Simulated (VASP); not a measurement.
**ZnCu: single point with PBE**

ZnCu:

```
Zn Cu
1.0
     3.01693   -0.53031   -0.53031
    -0.53031    3.01693   -0.53031
    -0.53031   -0.53031    3.01693
Zn Cu
1 1
Direct
  0.50000 0.50000 0.50000
  0.00000 0.00000 0.00000
```

| Item | Value |
| --- | --- |
| Program | VASP 6.6.1 |
| Task | single point |
| Functional | PBE |
| Potentials or basis | VASP PAW PBE potentials, release 64 (Zn, Cu) |
| Cutoff | 520 eV |
| k mesh | 16 × 16 × 16 |
| Occupations | gaussian, width 0.15 eV |
| Spin | no spin polarisation |

```json
{"Pressure": "139.3 GPa", "Band gap on the k mesh": "zero (an odd number of electrons rules out a gap without spin polarisation)"}
```

Stress tensor (GPa, compression positive):
```
139.30 140.18 140.18
140.18 139.30 140.18
140.18 140.18 139.30
```

Levels at points of the mesh, in eV from the Fermi level:
```tsv
k point	band 8	band 9	band 10	band 11	band 12	band 13	band 14	band 15
(0.00, 0.00, 0.00)	-3.59	-3.03	-3.03	-2.91	7.68	10.47	10.47	12.05
(0.50, 0.00, 0.00)	-4.99	-4.78	-3.85	-3.74	-2.67	8.22	8.38	8.91
(0.50, 0.50, 0.00)	-3.51	-3.30	-2.99	-2.94	-1.63	3.56	6.42	9.30
(0.50, 0.50, 0.50)	-5.36	-3.51	-3.51	0.37	1.84	3.11	3.11	3.59
```

It took 60 s on 1 thread of Intel(R) Xeon(R) 6975P-C (Granite Rapids) (shared host), peak memory 0.29 GiB.

Caveat: atoms lie so close that the PAW spheres overlap strongly, which falsifies energies and pressures; the cell stands under pressure.
